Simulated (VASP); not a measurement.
# WSeS in VASP: single point with r2SCAN+rVV10

Aim: the single point of WSeS with r2SCAN+rVV10.

All numbers are computed with VASP 6.6.1; they aren't measurements. Logs are shortened: lines on timing, memory, paths and dates and some standing lists are left out, and cuts for length are marked.

## (1) The cell of the first run

The cell holds a slab with vacuum, 3 atoms: a = 3.235 Å, b = 3.235 Å, c = 24.600 Å, α = 90.00°, β = 90.00°, γ = 120.00°.

## (2) Single point, r2SCAN+rVV10

Input file POSCAR:

```
WSeS
1.0
    3.2349642481      0.0000000000      0.0000000000
   -1.6174821241      2.8015612192      0.0000000000
    0.0000000000      0.0000000000     24.6000000000
S W Se
1 1 1
Direct
    0.0000000000      0.0000000000      0.5665036848
    0.3333333333      0.6666666667      0.6286491939
    0.0000000000      0.0000000000      0.6976507698
```

Input file INCAR.step1:

```
SYSTEM = WSeS
  ALGO = Normal
  DIPOL = 0.5 0.5 0.631
  EDIFF = 1E-5
  ENCUT = 440
  GGA = PE
  GGA_COMPAT = .FALSE.
  IDIPOL = 3
  ISMEAR = 0
  LASPH = .TRUE.
  LCHARG = .FALSE.
  LDIPOL = .TRUE.
  LREAL = .FALSE.
  LWAVE = .TRUE.
  NBANDS = 20
  NELM = 120
  NELMDL = -8
  PREC = Accurate
  SIGMA = 0.04
```

Input file INCAR.step2:

```
SYSTEM = WSeS
  ALGO = Normal
  BPARAM = 11.95
  CPARAM = 0.0093
  DIPOL = 0.5 0.5 0.631
  EDIFF = 1E-6
  ENCUT = 440
  GGA_COMPAT = .FALSE.
  IDIPOL = 3
  ISIF = 2
  ISMEAR = 0
  ISTART = 1
  IVDW_NL = 2
  LASPH = .TRUE.
  LCHARG = .FALSE.
  LDIPOL = .TRUE.
  LMIXTAU = .TRUE.
  LREAL = .FALSE.
  LUSE_VDW = .TRUE.
  LWAVE = .FALSE.
  METAGGA = R2SCAN
  NBANDS = 20
  NELM = 120
  PREC = Accurate
  SIGMA = 0.04
```

Input file KPOINTS:

```
k-points
0
G
  12 12 1
  0 0 0
```

Potentials or basis: VASP PAW PBE potentials, release 64 (S, W_sv, Se).

Started as:

```sh
cat potpaw_PBE.64/S/POTCAR potpaw_PBE.64/W_sv/POTCAR potpaw_PBE.64/Se/POTCAR > POTCAR
cp INCAR.step1 INCAR
mpirun -np 1 vasp_std > vasp.out
cp INCAR.step2 INCAR
mpirun -np 1 vasp_std > vasp.out
```

OUTCAR:

```text
SYSTEM = WSeS
   BPARAM = 11.95
   EDIFF = 1E-6
   ENCUT = 440
   ISIF = 2
   ISMEAR = 0
   ISTART = 1
   IVDW_NL = 2
   LASPH = .TRUE.
   LREAL = .FALSE.
   METAGGA = R2SCAN
   NELM = 120
   PREC = Accurate

 ion  position               nearest neighbor table
   1  0.000  0.000  0.567-   2 2.41   2 2.41   2 2.41
   2  0.333  0.667  0.629-   1 2.41   1 2.41   1 2.41   3 2.52   3 2.52   3 2.52
   3  0.000  0.000  0.698-   2 2.52   2 2.52   2 2.52

  LATTYP: Found a hexagonal cell.
 ALAT       =     3.2349642481
 C/A-ratio  =     7.6044117070

  Lattice vectors:

 A1 = (   3.2349642481,   0.0000000000,   0.0000000000)
 A2 = (  -1.6174821241,   2.8015612192,   0.0000000000)
 A3 = (   0.0000000000,   0.0000000000,  24.6000000000)

Analysis of symmetry for initial positions (statically):
=====================================================================
 Subroutine PRICEL returns:
 Original cell was already a primitive cell.

 Routine SETGRP: Setting up the symmetry group for a
 hexagonal supercell.

 Subroutine GETGRP returns: Found  6 space group operations
 (whereof  6 operations were pure point group operations)
 out of a pool of 24 trial point group operations.

The static configuration has the point symmetry C_3v.

Analysis of symmetry for dynamics (positions and initial velocities):
=====================================================================
 Subroutine PRICEL returns:
 Original cell was already a primitive cell.

 Routine SETGRP: Setting up the symmetry group for a
 hexagonal supercell.

 Subroutine GETGRP returns: Found  6 space group operations
 (whereof  6 operations were pure point group operations)
 out of a pool of 24 trial point group operations.

The dynamic configuration has the point symmetry C_3v.

 Subroutine INISYM returns: Found  6 space group operations
 (whereof  6 operations are pure point group operations),
 and found     1 'primitive' translations

----------------------------------------------------------------------------------------

                                     Primitive cell

  volume of cell :     222.9486

  direct lattice vectors                    reciprocal lattice vectors
     3.234964248  0.000000000  0.000000000     0.309122427  0.178471917  0.000000000
    -1.617482124  2.801561219  0.000000000     0.000000000  0.356943833  0.000000000
     0.000000000  0.000000000 24.600000000     0.000000000  0.000000000  0.040650407

  length of vectors
     3.234964248  3.234964248 24.600000000     0.356943833  0.356943833  0.040650407

  position of ions in fractional coordinates (direct lattice)
     0.000000000  0.000000000  0.566503685
     0.333333333  0.666666667  0.628649194
     0.000000000  0.000000000  0.697650770

  ion indices of the primitive-cell ions
   primitive index   ion index
                 1           1
                 2           2
                 3           3

----------------------------------------------------------------------------------------

 KPOINTS: k-points

Automatic generation of k-mesh.
 Grid dimensions read from file:
 generate k-points for:   12   12    1

 Generating k-lattice:

  Cartesian coordinates                     Fractional coordinates (reciprocal lattice)
     0.025760202  0.014872660  0.000000000     0.083333333 -0.000000000  0.000000000
     0.000000000  0.029745319  0.000000000     0.000000000  0.083333333  0.000000000
     0.000000000  0.000000000  0.040650407     0.000000000  0.000000000  1.000000000

  Length of vectors
     0.029745319  0.029745319  0.040650407

  Shift w.r.t. Gamma in fractional coordinates (k-lattice)
     0.000000000  0.000000000  0.000000000

 Subroutine IBZKPT returns following result:
 ===========================================

 Found     19 irreducible k-points:

 Following reciprocal coordinates:
            Coordinates               Weight
  0.000000  0.000000  0.000000      1.000000
  0.083333 -0.000000  0.000000      6.000000
  0.166667  0.000000  0.000000      6.000000
  0.250000  0.000000  0.000000      6.000000
  0.333333  0.000000  0.000000      6.000000
  0.416667  0.000000  0.000000      6.000000
[... 11 lines left out ...]
  0.333333  0.250000  0.000000     12.000000
  0.333333  0.333333  0.000000      2.000000
   k-points           NKPTS =     19   k-points in BZ     NKDIM =     19   number of bands    NBANDS=     20
   number of dos      NEDOS =    301   number of ions     NIONS =      3
   total plane-waves  NPLWV =  96768
   dimension x,y,z NGX =    24 NGY =   24 NGZ =  168
   dimension x,y,z NGXF=    48 NGYF=   48 NGZF=  336
   ions per type =               1   1   1
   NGX,Y,Z   is equivalent  to a cutoff of  12.33, 12.33, 11.35 a.u.
   NGXF,Y,Z  is equivalent  to a cutoff of  24.67, 24.67, 22.71 a.u.
 SYSTEM =  WSeS
   PREC   = accura    normal or accurate (medium, high low for compatibility)
   ISTART =      1    job   : 0-new  1-cont  2-samecut
   ICHARG =      0    charge: 1-file 2-atom 10-const
   ISPIN  =      1    spin polarized calculation?
   LNONCOLLINEAR =      F non collinear calculations
   LSORBIT =      F    spin-orbit coupling
   LASPH  =      T    aspherical Exc in radial PAW
   ENCUT  =  440.0 eV  32.34 Ry    5.69 a.u.   5.53  5.53 42.07*2*pi/ulx,y,z
   NELM   =    120;   NELMIN=  2; NELMDL=  0     # of ELM steps
   EDIFF  = 0.1E-05   stopping-criterion for ELM
   LREAL  =      F    real-space projection
   EDIFFG = 0.1E-04   stopping-criterion for IOM
   NSW    =      0    number of steps for IOM
   IBRION =     -1    ionic relax: 0-MD 1-quasi-New 2-CG
   NFREE  =      0    steps in history (QN), initial steepest desc. (CG)
   ISIF   =      2    stress and relaxation
   ISYM   =      2    0-nonsym 1-usesym 2-fastsym
   POTIM  = 0.5000    time-step for ionic-motion
   TEBEG  =    0.0;   TEEND  =   0.0 temperature during run
   PSTRESS=    0.0 pullay stress
   NELECT =      26.0000    total number of electrons
   NUPDOWN=      -1.0000    fix difference up-down
   EMIN   =  10.00;   EMAX   =-10.00  energy-range for DOS
   EFERMI =   0.00;   METHOD = LEGACY
   ISMEAR =     0;   SIGMA  =   0.04  broadening in eV -4-tet -1-fermi 0-gaus
   EFERMI_NEDOS =   21; number of points for ismear=-14 and -15
   IALGO  =     38    algorithm
   IMIX   =      4    mixing-type and parameters
     AMIX     =   0.40;   BMIX     =  1.00
     AMIX_MAG =   1.60;   BMIX_MAG =  1.00
  volume/ion in A,a.u.               =      74.32       501.51
  Fermi-wavevector in a.u.,A,eV,Ry     =   0.799830  1.511460  8.704029  0.639728
  Thomas-Fermi vector in A             =   1.907009
   LORBIT       =      0    0 simple, 1 ext, 2 COOP (PROOUT), +10 PAW based schemes
   METAGGA = R2SCAN    functional components
   LHFCALC =     F    Hartree Fock is set to
   AEXX    =    0.0000 exact exchange contribution
   IVDW_NL    =     2    kernel type
   BPARAM     =11.9500
   IVDW    =     0    specifies the selected vdW correction
   LEPSILON=     F    determine dielectric tensor
   LRPA    =     F    only Hartree local field effects (RPA)
 non-spin polarized calculation
 Gauss-broadening in eV      SIGMA  =   0.04
  energy-cutoff  :      440.00
  volume of cell :      222.95
 maximum number of plane-waves:      4777
 NGX is ok and might be reduce to    24
   NGX = 11   NGY = 11   NGZ = 85

 number of electron      26.0000004 magnetization

 dipolmoment           0.000000      0.000000     -0.034462 electrons x Angstroem

 Free energy of the ion-electron system (eV)
  ---------------------------------------------------
  ext. energy  EPLUGINS =         0.00000000
  ---------------------------------------------------
  free energy    TOTEN  =       -75.19471735 eV

  energy without entropy =      -75.19471735  energy(sigma->0) =      -75.19471735

 E-fermi :  -2.3673     XC(G=0):  -3.2508

 val. band max:       -2.6314852223   @ k =   0.3333   0.3333   0.0000
 cond. band min:      -0.7855074740   @ k =   0.3333   0.3333   0.0000
 fundamental gap:      1.8459777482
 Fermi energy:        -2.3673476801

 k-point     1 :       0.0000    0.0000    0.0000
  band No.  band energies     occupation
      1     -78.5580      2.00000
      2     -42.1539      2.00000
      3     -42.0098      2.00000
      4     -42.0098      2.00000
      5     -18.1255      2.00000
      6     -16.5261      2.00000
[... 12 lines left out ...]
     19       3.0342      0.00000
     20       3.2345      0.00000

 k-point     2 :       0.0833   -0.0000    0.0000
  band No.  band energies     occupation
      1     -78.5570      2.00000
      2     -42.1500      2.00000
      3     -42.0304      2.00000
      4     -42.0146      2.00000
      5     -18.0106      2.00000
      6     -16.4766      2.00000
[... 12 lines left out ...]
     19       3.2952      0.00000
     20       3.3862      0.00000

 k-point     3 :       0.1667    0.0000    0.0000
  band No.  band energies     occupation
      1     -78.5542      2.00000
      2     -42.1395      2.00000
      3     -42.0861      2.00000
      4     -42.0276      2.00000
      5     -17.6820      2.00000
      6     -16.3362      2.00000
[... 12 lines left out ...]
     19       3.7398      0.00000
     20       3.8183      0.00000

 k-point     4 :       0.2500    0.0000    0.0000
  band No.  band energies     occupation
      1     -78.5504      2.00000
      2     -42.1615      2.00000
      3     -42.1250      2.00000
      4     -42.0454      2.00000
      5     -17.1893      2.00000
      6     -16.1303      2.00000
[... 314 lines left out ...]
 k-point    18 :       0.3333    0.2500    0.0000
  band No.  band energies     occupation
      1     -78.5414      2.00000
      2     -42.2577      2.00000
      3     -42.1675      2.00000
      4     -42.0906      2.00000
      5     -15.7142      2.00000
      6     -15.5270      2.00000
[... 12 lines left out ...]
     19       5.2474      0.00000
     20       6.7626      0.00000

 k-point    19 :       0.3333    0.3333    0.0000
  band No.  band energies     occupation
      1     -78.5409      2.00000
      2     -42.2341      2.00000
      3     -42.2037      2.00000
      4     -42.0887      2.00000
      5     -15.6169      2.00000
      6     -15.4828      2.00000
[... 12 lines left out ...]
     19       4.5325      0.00000
     20       7.0896      0.00000

------------------------ aborting loop because EDIFF is reached ----------------------------------------

 vacuum level on the upper side and lower side of the slab       (xc-potential included)        -0.280         0.391

  FORCE on cell =-STRESS in cart. coord.  units (eV):
  Direction    XX          YY          ZZ          XY          YZ          ZX
  --------------------------------------------------------------------------------------
  -------------------------------------------------------------------------------------
  Total        0.1424845      0.1424845      0.1695057     -0.0000000      0.0000000     -0.0000000
  in kB        1.0239377      1.0239377      1.2181202     -0.0000000      0.0000000     -0.0000000
  external PRESSURE =       1.0886652 kB  Pullay stress =       0.0000000 kB

 VOLUME and BASIS-vectors are now :
 -----------------------------------------------------------------------------
  energy-cutoff  :      440.00
  volume of cell :      222.95
      direct lattice vectors                 reciprocal lattice vectors
     3.234964248  0.000000000  0.000000000     0.309122427  0.178471917  0.000000000
    -1.617482124  2.801561219  0.000000000     0.000000000  0.356943833  0.000000000
     0.000000000  0.000000000 24.600000000     0.000000000  0.000000000  0.040650407

 POSITION                                       TOTAL-FORCE (eV/Angst)
 -----------------------------------------------------------------------------------
      0.00000      0.00000     13.93599        -0.000000     -0.000000     -0.045078
     -0.00000      1.86771     15.46477         0.000000     -0.000000     -0.029197
      0.00000      0.00000     17.16221         0.000000      0.000000      0.074276
 -----------------------------------------------------------------------------------
    total drift:                                0.000000      0.000001     -0.000047

  FREE ENERGIE OF THE ION-ELECTRON SYSTEM (eV)
  ---------------------------------------------------
  free  energy   TOTEN  =       -75.1947173462 eV

  energy  without entropy=      -75.1947173462  energy(sigma->0) =      -75.19471735

 vacuum level on the upper side and lower side of the slab         2.732         3.418
```

It took 9.7 min on 1 thread of Intel Xeon 8481C, shared host; peak memory 0.72 GiB.

Results:

```
Free energy            : -75.1947 eV
Largest force          : 0.074 eV/Å
Band gap on the k mesh : 1.85 eV
```

Forces on the atoms (eV/Å):
```
S    0.000  0.000 -0.045
W    0.000  0.000 -0.029
Se   0.000  0.000  0.074
```

Levels at points of the mesh, in eV from the valence-band top:
```tsv
k point	band 11	band 12	band 13	band 14	band 15	band 16
(0.00, 0.00, 0.00)	-1.39	-1.39	-0.05	3.14	3.14	3.39
(0.50, 0.00, 0.00)	-2.26	-1.14	-0.96	2.83	3.19	4.21
```

Caveat: the PAW data sets were made with another functional, which shifts forces and pressure a little; spin-orbit coupling is left out, which moves the levels of the heavy elements.
